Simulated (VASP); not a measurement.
# Co (P6/mmm) in VASP: a series of runs, part 2 of 3

VASP 6.6.1. Earlier steps stand in the parts before.

### 4 Single point, revPBE (10.33 Å³/atom)

This run uses another cell than the first one, of 10.33 Å³/atom.

INCAR

```
PREC     = Accurate       # precision mode
ENCUT    = 600            # plane-wave cutoff, eV
EDIFF    = 1E-6           # SCF threshold, eV
ISMEAR   = -1             # smearing method
SIGMA    = 0.1            # smearing width, eV
LREAL    = False          # projectors in reciprocal space
LASPH    = True           # aspherical terms in the spheres
NELM     = 120            # most SCF steps
ALGO     = Normal         # electronic algorithm
ISIF     = 2              # what is computed and relaxed
LWAVE    = False          # write WAVECAR
LCHARG   = True           # write CHGCAR
GGA      = RE             # functional
LELF     = True           # ELF
LVHAR    = True         
NBANDS   = 20             # bands
GGA_COMPAT= False
```

KPOINTS

```
Automatic mesh
0
Gamma
  10 10 15
```

POSCAR

```
Co
1.0
    3.8788144616      0.0000000000      0.0000000000
   -1.9394072308      3.3591518603      0.0000000000
    0.0000000000      0.0000000000      2.3783537620
Co
3
Direct
    0.0000000000      0.0000000000      0.0000000000
    0.3333333333      0.6666666667      0.5000000000
    0.6666666667      0.3333333333      0.5000000000
```

Potentials or basis: VASP PAW PBE potentials, release 64 (Co).

The run is started by

```bash
cat potpaw_PBE.64/Co/POTCAR > POTCAR
mpirun -np 1 vasp_std > vasp.out
```

OUTCAR:

```text
PREC = Accurate
   ENCUT = 600
   EDIFF = 1E-6
   ISMEAR = -1
   LREAL = False
   LASPH = True
   NELM = 120
   ISIF = 2
   GGA = RE

 ion  position               nearest neighbor table
   1  0.000  0.000  0.000-   2 2.54   3 2.54   2 2.54   3 2.54   2 2.54   2 2.54   3 2.54   3 2.54
                             3 2.54   3 2.54   2 2.54   2 2.54
   2  0.333  0.667  0.500-   3 2.24   3 2.24   3 2.24   1 2.54   1 2.54   1 2.54   1 2.54   1 2.54
                             1 2.54
   3  0.667  0.333  0.500-   2 2.24   2 2.24   2 2.24   1 2.54   1 2.54   1 2.54   1 2.54   1 2.54
                             1 2.54

[... 744 lines left out ...]

 [... further k-points ...]
[... 5 lines left out ...]
  --------------------------------------------------------------------------------------
  -------------------------------------------------------------------------------------
  Total        1.8258373      1.8258373      1.7531280      0.0000000      0.0000000      0.0000000
  in kB       94.3990353     94.3990353     90.6398347      0.0000000      0.0000000      0.0000000
  external PRESSURE =      93.1459685 kB  Pullay stress =       0.0000000 kB

 VOLUME and BASIS-vectors are now :
 -----------------------------------------------------------------------------
  energy-cutoff  :      600.00
  volume of cell :       30.99
      direct lattice vectors                 reciprocal lattice vectors
     3.878814462  0.000000000  0.000000000     0.257810733  0.148847096  0.000000000
    -1.939407231  3.359151860  0.000000000     0.000000000  0.297694192  0.000000000
     0.000000000  0.000000000  2.378353762     0.000000000  0.000000000  0.420458897

 POSITION                                       TOTAL-FORCE (eV/Angst)
 -----------------------------------------------------------------------------------
      0.00000      0.00000      0.00000        -0.000000      0.000000      0.000000
     -0.00000      2.23943      1.18918         0.000000      0.000000     -0.000000
      1.93941      1.11972      1.18918        -0.000000      0.000000      0.000000
 -----------------------------------------------------------------------------------
    total drift:                               -0.000000      0.000000      0.000000

  FREE ENERGIE OF THE ION-ELECTRON SYSTEM (eV)
  ---------------------------------------------------
  free  energy   TOTEN  =       -18.8377326741 eV

  energy  without entropy=      -18.5443668986  energy(sigma->0) =      -18.69104979
```

OSZICAR:

```text
N       E                     dE             d eps       ncg     rms          rms(c)
DAV:   1     0.175032816914E+03    0.17503E+03   -0.13095E+04  4512   0.198E+03
DAV:   2    -0.145339505489E+02   -0.18957E+03   -0.18125E+03  4480   0.338E+02
DAV:   3    -0.222054140672E+02   -0.76715E+01   -0.72865E+01  4756   0.973E+01
DAV:   4    -0.223193908711E+02   -0.11398E+00   -0.11388E+00  6116   0.104E+01
DAV:   5    -0.223221695947E+02   -0.27787E-02   -0.27786E-02  5524   0.145E+00    0.180E+01
DAV:   6    -0.213477153080E+02    0.97445E+00   -0.37988E+01  4832   0.944E+01    0.197E+01
DAV:   7    -0.269752416162E+02   -0.56275E+01   -0.49413E+01  5132   0.149E+02    0.350E+01
DAV:   8    -0.188359610664E+02    0.81393E+01   -0.25591E+01  5252   0.633E+01    0.236E+00
DAV:   9    -0.188559582133E+02   -0.19997E-01   -0.60641E-01  4592   0.967E+00    0.125E+00
DAV:  10    -0.188389155434E+02    0.17043E-01   -0.32380E-02  5796   0.251E+00    0.472E-01
DAV:  11    -0.188377708857E+02    0.11447E-02   -0.72308E-03  6168   0.107E+00    0.275E-01
DAV:  12    -0.188379039008E+02   -0.13302E-03   -0.30854E-03  5216   0.849E-01    0.227E-01
DAV:  13    -0.188377354050E+02    0.16850E-03   -0.11663E-03  6260   0.480E-01    0.590E-02
DAV:  14    -0.188377335981E+02    0.18069E-05   -0.42748E-05  5860   0.827E-02    0.126E-02
DAV:  15    -0.188377326741E+02    0.92402E-06   -0.46197E-06  3084   0.294E-02
   1 F= -.18837733E+02 E0= -.18691050E+02  d E =-.293366E+00
```

stdout:

```text
POSCAR found type information on POSCAR Co
 POSCAR found :  1 types and       3 ions
 scaLAPACK will be used
 -----------------------------------------------------------------------------
|                                                                             |
|                                                                             |
|     You enforced a specific xc type in the INCAR file but a different       |
|     I HOPE YOU KNOW WHAT YOU ARE DOING!                                     |
|                                                                             |
 -----------------------------------------------------------------------------

 LDA part: xc-table for (Slater+PW92), standard interpolation
 POSCAR, INCAR and KPOINTS ok, starting setup
 FFT: planning ... GRIDC
 FFT: planning ... GRID_SOFT
 FFT: planning ... GRID
 WAVECAR not read
 entering main loop
```

Run time: 42 s. Hardware: 1 thread of Intel Xeon (Emerald Rapids), shared host; peak memory 0.2 GiB.

What came out:

```yaml
Free_energy: -18.8377 eV
Pressure: 9.3 GPa
Band_gap_on_the_k_mesh: zero (an odd number of electrons rules out a gap without spin polarisation)
```

Stress tensor (GPa, compression positive):
```
9.44 0.00 0.00
0.00 9.44 0.00
0.00 0.00 9.06
```

Levels at points of the mesh, in eV from the Fermi level:
| k point | band 10 | band 11 | band 12 | band 13 | band 14 | band 15 | band 16 | band 17 | band 18 | band 19 |
| --- | --- | --- | --- | --- | --- | --- | --- | --- | --- | --- |
| (0.00, 0.00, 0.00) | -1.57 | -0.99 | -0.99 | -0.96 | -0.96 | 0.46 | 0.46 | 7.13 | 7.13 | 7.15 |
| (0.50, 0.00, 0.00) | -0.87 | -0.84 | -0.17 | 0.06 | 0.08 | 0.11 | 0.22 | 0.32 | 0.48 | 7.84 |

Caveat: the cell stands under pressure; the PAW data sets were made with another functional, which shifts forces and pressure a little; the run has no spin polarisation. Spin polarisation is off, so any magnetic state and its effect on volume and gap are missing.

### 5 Single point, revPBE (10.76 Å³/atom)

This run uses another cell than the first one, of 10.76 Å³/atom.

INCAR

```
PREC = Accurate ; ENCUT = 600
EDIFF = 1E-6 ; ISMEAR = -1
SIGMA = 0.1 ; LREAL = F
LASPH = T ; NELM = 120
ALGO = Normal ; ISIF = 2
LWAVE = F ; LCHARG = F
GGA = RE ; NBANDS = 20
GGA_COMPAT = F
```

KPOINTS is that of step 4.

POSCAR

```
Co
1.0
    3.9319555098      0.0000000000      0.0000000000
   -1.9659777549      3.4051733581      0.0000000000
    0.0000000000      0.0000000000      2.4109379996
Co
3
Direct
    0.0000000000      0.0000000000      0.0000000000
    0.3333333333      0.6666666667      0.5000000000
    0.6666666667      0.3333333333      0.5000000000
```

Potentials or basis: VASP PAW PBE potentials, release 64 (Co).

The run is started by

```bash
cat potpaw_PBE.64/Co/POTCAR > POTCAR
mpirun -np 1 vasp_std > vasp.out
```

OUTCAR:

```text
PREC = Accurate
   ENCUT = 600
   EDIFF = 1E-6
   ISMEAR = -1
   LREAL = F
   LASPH = T
   NELM = 120
   ISIF = 2
   GGA = RE

 ion  position               nearest neighbor table
   1  0.000  0.000  0.000-   2 2.57   3 2.57   2 2.57   3 2.57   3 2.57   3 2.57   2 2.57   2 2.57
                             3 2.57   3 2.57   2 2.57   2 2.57
   2  0.333  0.667  0.500-   3 2.27   3 2.27   3 2.27   1 2.57   1 2.57   1 2.57   1 2.57   1 2.57
                             1 2.57
   3  0.667  0.333  0.500-   2 2.27   2 2.27   2 2.27   1 2.57   1 2.57   1 2.57   1 2.57   1 2.57
                             1 2.57

  LATTYP: Found a hexagonal cell.
 ALAT       =     3.9319555098
 C/A-ratio  =     0.6131651270

  Lattice vectors:

 A1 = (   3.9319555098,   0.0000000000,   0.0000000000)
 A2 = (  -1.9659777549,   3.4051733581,   0.0000000000)
 A3 = (   0.0000000000,   0.0000000000,   2.4109379996)

Analysis of symmetry for initial positions (statically):
=====================================================================
 Subroutine PRICEL returns:
 Original cell was already a primitive cell.

 Routine SETGRP: Setting up the symmetry group for a
 hexagonal supercell.
[... 163 lines left out ...]
  ext. energy  EPLUGINS =         0.00000000
  ---------------------------------------------------
  free energy    TOTEN  =       -18.87092372 eV

  energy without entropy =      -18.56221825  energy(sigma->0) =      -18.71657099

 E-fermi :  10.3694     XC(G=0): -13.3789

 val. band max:       10.3682951434   @ k =   0.1000  -0.0000   0.4667
 cond. band min:      10.3695970975   @ k =   0.4000   0.1000   0.0667
 fundamental gap:      0.0013019541
 Fermi energy:        10.3693559795

 k-point     1 :       0.0000    0.0000    0.0000
  band No.  band energies     occupation
      1       1.5221      2.00000
      2       6.3446      2.00000
      3       7.5740      2.00000
      4       7.5740      2.00000
      5       7.5908      2.00000
      6       7.5908      2.00000
[... 541 lines left out ...]
     19      18.5058      0.00000
     20      24.5985      0.00000

 [... further k-points ...]
[... 5 lines left out ...]
  --------------------------------------------------------------------------------------
  -------------------------------------------------------------------------------------
  Total       -0.1167303     -0.1167303     -0.0728759      0.0000000     -0.0000000      0.0000000
  in kB       -5.7937599     -5.7937599     -3.6171021      0.0000000     -0.0000000      0.0000000
  external PRESSURE =      -5.0682073 kB  Pullay stress =       0.0000000 kB

 VOLUME and BASIS-vectors are now :
 -----------------------------------------------------------------------------
  energy-cutoff  :      600.00
  volume of cell :       32.28
      direct lattice vectors                 reciprocal lattice vectors
     3.931955510  0.000000000  0.000000000     0.254326377  0.146835402  0.000000000
    -1.965977755  3.405173358  0.000000000     0.000000000  0.293670805  0.000000000
     0.000000000  0.000000000  2.410938000     0.000000000  0.000000000  0.414776324

 POSITION                                       TOTAL-FORCE (eV/Angst)
 -----------------------------------------------------------------------------------
      0.00000      0.00000      0.00000        -0.000000      0.000000      0.000000
     -0.00000      2.27012      1.20547        -0.000000     -0.000000      0.000000
      1.96598      1.13506      1.20547         0.000000      0.000000     -0.000000
 -----------------------------------------------------------------------------------
    total drift:                               -0.000000      0.000000      0.000000

  FREE ENERGIE OF THE ION-ELECTRON SYSTEM (eV)
  ---------------------------------------------------
  free  energy   TOTEN  =       -18.8709237178 eV

  energy  without entropy=      -18.5622182546  energy(sigma->0) =      -18.71657099
```

OSZICAR:

```text
N       E                     dE             d eps       ncg     rms          rms(c)
DAV:   1     0.172890319040E+03    0.17289E+03   -0.13038E+04  4568   0.196E+03
DAV:   2    -0.146828806225E+02   -0.18757E+03   -0.17948E+03  4480   0.336E+02
DAV:   3    -0.222923788170E+02   -0.76095E+01   -0.71585E+01  4724   0.957E+01
DAV:   4    -0.224095744926E+02   -0.11720E+00   -0.11707E+00  6068   0.105E+01
DAV:   5    -0.224123302464E+02   -0.27558E-02   -0.27556E-02  5452   0.142E+00    0.173E+01
DAV:   6    -0.215103671709E+02    0.90196E+00   -0.40290E+01  4816   0.962E+01    0.201E+01
DAV:   7    -0.274683498076E+02   -0.59580E+01   -0.47770E+01  5128   0.149E+02    0.359E+01
DAV:   8    -0.188606187495E+02    0.86077E+01   -0.26268E+01  5244   0.624E+01    0.228E+00
DAV:   9    -0.188887720796E+02   -0.28153E-01   -0.64479E-01  4596   0.101E+01    0.121E+00
DAV:  10    -0.188722207446E+02    0.16551E-01   -0.33345E-02  5756   0.254E+00    0.492E-01
DAV:  11    -0.188710295403E+02    0.11912E-02   -0.81677E-03  6428   0.111E+00    0.309E-01
DAV:  12    -0.188711267630E+02   -0.97223E-04   -0.39413E-03  5264   0.913E-01    0.251E-01
DAV:  13    -0.188709222903E+02    0.20447E-03   -0.12093E-03  6152   0.475E-01    0.525E-02
DAV:  14    -0.188709244651E+02   -0.21748E-05   -0.34808E-05  5040   0.687E-02    0.131E-02
DAV:  15    -0.188709237178E+02    0.74731E-06   -0.26921E-06  2840   0.221E-02
   1 F= -.18870924E+02 E0= -.18716571E+02  d E =-.308705E+00
```

stdout:

```text
POSCAR found type information on POSCAR Co
 POSCAR found :  1 types and       3 ions
 scaLAPACK will be used
 -----------------------------------------------------------------------------
|                                                                             |
|                                                                             |
|     You enforced a specific xc type in the INCAR file but a different       |
|     I HOPE YOU KNOW WHAT YOU ARE DOING!                                     |
|                                                                             |
 -----------------------------------------------------------------------------

 LDA part: xc-table for (Slater+PW92), standard interpolation
 POSCAR, INCAR and KPOINTS ok, starting setup
 FFT: planning ... GRIDC
 FFT: planning ... GRID_SOFT
 FFT: planning ... GRID
 WAVECAR not read
 entering main loop
```

It took 40 s on 1 thread of Intel Xeon (Emerald Rapids), shared host; peak memory 0.2 GiB.

Results:

* Free energy: -18.8709 eV
* Pressure: -0.5 GPa
* Band gap on the k mesh: zero (an odd number of electrons rules out a gap without spin polarisation)

Stress tensor (GPa, compression positive):
```
-0.58  0.00  0.00
 0.00 -0.58  0.00
 0.00  0.00 -0.36
```

Levels at points of the mesh, in eV from the Fermi level:
```tsv
k point	band 10	band 11	band 12	band 13	band 14	band 15	band 16	band 17	band 18	band 19
(0.00, 0.00, 0.00)	-1.48	-0.93	-0.93	-0.89	-0.89	0.43	0.43	6.90	6.90	6.92
(0.50, 0.00, 0.00)	-0.81	-0.79	-0.16	0.05	0.07	0.10	0.21	0.35	0.45	7.49
```

Caveat: the PAW data sets were made with another functional, which shifts forces and pressure a little; the run has no spin polarisation. Spin polarisation is off, so any magnetic state and its effect on volume and gap are missing.

(Continued in part 3 of 3.)
